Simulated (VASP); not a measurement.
# Ir (Fm-3m) in VASP: single point with LDA

Aim: the single point of Ir with LDA.

Program: VASP 6.6.1. These are calculated values, not measurements. Logs are shortened: lines on timing, memory, paths and dates and some standing lists are left out, and cuts for length are marked.

### 1 The cell of the first run

Symmetry: Fm-3m, No. 225, cubic system. Conventional cell: a = 3.755 Å, b = 3.755 Å, c = 3.755 Å, α = 90.00°, β = 90.00°, γ = 90.00°. Within 3.5 Å of Ir (site symmetry m-3m) lie 12 Ir at 2.66 Å.

### 2 Single point, LDA

Contents of INCAR:

```
SYSTEM = Ir
  PREC = Accurate
  ENCUT = 520
  EDIFF = 1E-7
  ISMEAR = 0
  SIGMA = 0.1
  LREAL = .False.
  LASPH = .True.
  NELM = 60
  ALGO = Fast
  ISIF = 2
  LWAVE = .False.
  LCHARG = .False.
  NBANDS = 10
```

Contents of KPOINTS:

```
Automatic mesh
0
Gamma
  48 48 48
  0 0 0
```

Contents of POSCAR:

```
Ir
1.0
    0.0000000000      1.8776579940      1.8776579940
    1.8776579940      0.0000000000      1.8776579940
    1.8776579940      1.8776579940      0.0000000000
Ir
1
Direct
    0.0000000000      0.0000000000      0.0000000000
```

Potentials or basis: VASP PAW LDA potentials, release 64 (Ir).

Command:

```console
$ cat potpaw_LDA.64/Ir/POTCAR > POTCAR
$ mpirun -np 1 vasp_std > vasp.out
```

OUTCAR:

```text
SYSTEM = Ir
   PREC = Accurate
   ENCUT = 520
   EDIFF = 1E-7
   ISMEAR = 0
   LREAL = .False.
   LASPH = .True.
   NELM = 60
   ISIF = 2

 ion  position               nearest neighbor table
   1  0.000  0.000  0.000-

  LATTYP: Found a face centered cubic cell.
 ALAT       =     3.7553159880

  Lattice vectors:

 A1 = (   0.0000000000,   1.8776579940,   1.8776579940)
 A2 = (   1.8776579940,   0.0000000000,   1.8776579940)
 A3 = (   1.8776579940,   1.8776579940,   0.0000000000)

Analysis of symmetry for initial positions (statically):
=====================================================================
 Subroutine PRICEL returns:
 Original cell was already a primitive cell.

 Routine SETGRP: Setting up the symmetry group for a
 face centered cubic supercell.

 Subroutine GETGRP returns: Found 48 space group operations
 (whereof 48 operations were pure point group operations)
 out of a pool of 48 trial point group operations.

The static configuration has the point symmetry O_h .

Analysis of symmetry for dynamics (positions and initial velocities):
=====================================================================
 Subroutine PRICEL returns:
 Original cell was already a primitive cell.

 Routine SETGRP: Setting up the symmetry group for a
 face centered cubic supercell.

 Subroutine GETGRP returns: Found 48 space group operations
 (whereof 48 operations were pure point group operations)
 out of a pool of 48 trial point group operations.

The dynamic configuration has the point symmetry O_h .

 Subroutine INISYM returns: Found 48 space group operations
 (whereof 48 operations are pure point group operations),
 and found     1 'primitive' translations

----------------------------------------------------------------------------------------

                                     Primitive cell

  volume of cell :      13.2397

  direct lattice vectors                    reciprocal lattice vectors
     0.000000000  1.877657994  1.877657994    -0.266289176  0.266289176  0.266289176
     1.877657994  0.000000000  1.877657994     0.266289176 -0.266289176  0.266289176
     1.877657994  1.877657994  0.000000000     0.266289176  0.266289176 -0.266289176

  length of vectors
     2.655409401  2.655409401  2.655409401     0.461226382  0.461226382  0.461226382

  position of ions in fractional coordinates (direct lattice)
[... 80 lines left out ...]
   NSW    =      0    number of steps for IOM
   IBRION =     -1    ionic relax: 0-MD 1-quasi-New 2-CG
   NFREE  =      0    steps in history (QN), initial steepest desc. (CG)
   ISIF   =      2    stress and relaxation
   ISYM   =      2    0-nonsym 1-usesym 2-fastsym
   POTIM  = 0.5000    time-step for ionic-motion
   TEBEG  =    0.0;   TEEND  =   0.0 temperature during run
   PSTRESS=    0.0 pullay stress
   NELECT =       9.0000    total number of electrons
   NUPDOWN=      -1.0000    fix difference up-down
   EMIN   =  10.00;   EMAX   =-10.00  energy-range for DOS
   EFERMI =   0.00;   METHOD = LEGACY
   ISMEAR =     0;   SIGMA  =   0.10  broadening in eV -4-tet -1-fermi 0-gaus
   EFERMI_NEDOS =   21; number of points for ismear=-14 and -15
   IALGO  =     68    algorithm
   IMIX   =      4    mixing-type and parameters
     AMIX     =   0.40;   BMIX     =  1.00
     AMIX_MAG =   1.60;   BMIX_MAG =  1.00
  volume/ion in A,a.u.               =      13.24        89.35
  Fermi-wavevector in a.u.,A,eV,Ry     =   1.439448  2.720161 28.191397  2.072009
  Thomas-Fermi vector in A             =   2.558302
   LORBIT       =      0    0 simple, 1 ext, 2 COOP (PROOUT), +10 PAW based schemes
   GGA     = CA    functional components
   LHFCALC =     F    Hartree Fock is set to
   AEXX    =    0.0000 exact exchange contribution
   IVDW    =     0    specifies the selected vdW correction
   LEPSILON=     F    determine dielectric tensor
   LRPA    =     F    only Hartree local field effects (RPA)
 non-spin polarized calculation
 RMM-DIIS sequential band-by-band and
 Gauss-broadening in eV      SIGMA  =   0.10
  energy-cutoff  :      520.00
  volume of cell :       13.24
 maximum number of plane-waves:       368
   NGX =  9   NGY =  9   NGZ =  9

 number of electron       9.0000000 magnetization

 Free energy of the ion-electron system (eV)
  ---------------------------------------------------
  ext. energy  EPLUGINS =         0.00000000
  ---------------------------------------------------
  free energy    TOTEN  =       -10.28013489 eV

  energy without entropy =      -10.27622058  energy(sigma->0) =      -10.27817773

 E-fermi :  11.5016     XC(G=0): -14.5250

 val. band max:       11.5015949934   @ k =   0.5000   0.3333   0.1250
 cond. band min:      11.5017495715   @ k =   0.3125   0.1458   0.0000
 fundamental gap:      0.0001545781
 Fermi energy:        11.5016260176

 k-point     1 :       0.0000    0.0000    0.0000
  band No.  band energies     occupation
      1      -0.3127      2.00000
      2       7.1858      2.00000
      3       7.1858      2.00000
      4       7.1858      2.00000
      5      10.2116      2.00000
      6      10.2116      2.00000
      7      25.7035      0.00000
      8      31.6477      0.00000
      9      31.6477      0.00000
     10      31.6477      0.00000
[... 287 lines left out ...]
 k-point    24 :       0.4792    0.0000    0.0000
  band No.  band energies     occupation
      1       2.6754      2.00000
      2       7.0816      2.00000
      3       7.0816      2.00000
      4      10.5638      2.00000
      5      12.5155      0.00000
      6      12.5155      0.00000
      7      19.5978      0.00000
      8      25.2918      0.00000
      9      31.8884      0.00000
     10      31.8884      0.00000

 [... further k-points ...]

------------------------ aborting loop because EDIFF is reached ----------------------------------------

  FORCE on cell =-STRESS in cart. coord.  units (eV):
  Direction    XX          YY          ZZ          XY          YZ          ZX
  --------------------------------------------------------------------------------------
  -------------------------------------------------------------------------------------
  Total        1.9177789      1.9177789      1.9177789      0.0000000      0.0000000      0.0000000
  in kB      232.0756950    232.0756950    232.0756950      0.0000000      0.0000000      0.0000000
  external PRESSURE =     232.0756950 kB  Pullay stress =       0.0000000 kB

 VOLUME and BASIS-vectors are now :
 -----------------------------------------------------------------------------
  energy-cutoff  :      520.00
  volume of cell :       13.24
      direct lattice vectors                 reciprocal lattice vectors
     0.000000000  1.877657994  1.877657994    -0.266289176  0.266289176  0.266289176
     1.877657994  0.000000000  1.877657994     0.266289176 -0.266289176  0.266289176
     1.877657994  1.877657994  0.000000000     0.266289176  0.266289176 -0.266289176

 POSITION                                       TOTAL-FORCE (eV/Angst)
 -----------------------------------------------------------------------------------
      0.00000      0.00000      0.00000         0.000000      0.000000      0.000000
 -----------------------------------------------------------------------------------
    total drift:                                0.000000      0.000000     -0.000000

  FREE ENERGIE OF THE ION-ELECTRON SYSTEM (eV)
  ---------------------------------------------------
  free  energy   TOTEN  =       -10.2801348934 eV

  energy  without entropy=      -10.2762205763  energy(sigma->0) =      -10.27817773
```

OSZICAR:

```text
N       E                     dE             d eps       ncg     rms          rms(c)
DAV:   1     0.480137240266E+02    0.48014E+02   -0.44052E+03 55878   0.832E+02
DAV:   2    -0.995913620819E+01   -0.57973E+02   -0.55110E+02 56632   0.201E+02
DAV:   3    -0.108572190535E+02   -0.89808E+00   -0.89476E+00 64878   0.307E+01
[... 12 lines left out ...]
RMM:  16    -0.102801346821E+02    0.65148E-05   -0.17990E-05 87488   0.530E-02    0.206E-02
RMM:  17    -0.102801348530E+02   -0.17087E-06   -0.90859E-07 62015   0.806E-03    0.695E-03
RMM:  18    -0.102801351101E+02   -0.25712E-06   -0.34672E-07 61253   0.792E-03    0.159E-02
RMM:  19    -0.102801349046E+02    0.20552E-06   -0.29211E-07 61113   0.755E-03    0.469E-03
RMM:  20    -0.102801348934E+02    0.11150E-07   -0.94988E-08 37188   0.295E-03
   1 F= -.10280135E+02 E0= -.10278178E+02  d E =-.391432E-02
```

Run time: 10 min. Hardware: 1 thread of Intel Xeon 8481C, shared host; peak memory 0.48 GiB.

Results:

```yaml
Free_energy: -10.2801 eV
Pressure: 23.2 GPa
Band_gap_on_the_k_mesh: zero (an odd number of electrons rules out a gap without spin polarisation)
```

Levels at points of the mesh, in eV from the Fermi level:
```csv
k point,band 2,band 3,band 4,band 5,band 6,band 7
"(0.00, 0.00, 0.00)",-4.32,-4.32,-4.32,-1.29,-1.29,14.20
"(0.50, 0.00, 0.00)",-4.43,-4.43,-0.86,1.04,1.04,8.00
"(0.50, 0.50, 0.00)",-8.11,1.03,1.68,1.68,1.77,11.50
```

Caveat: the cell stands under pressure; spin-orbit coupling is left out, which moves the levels of the heavy elements.
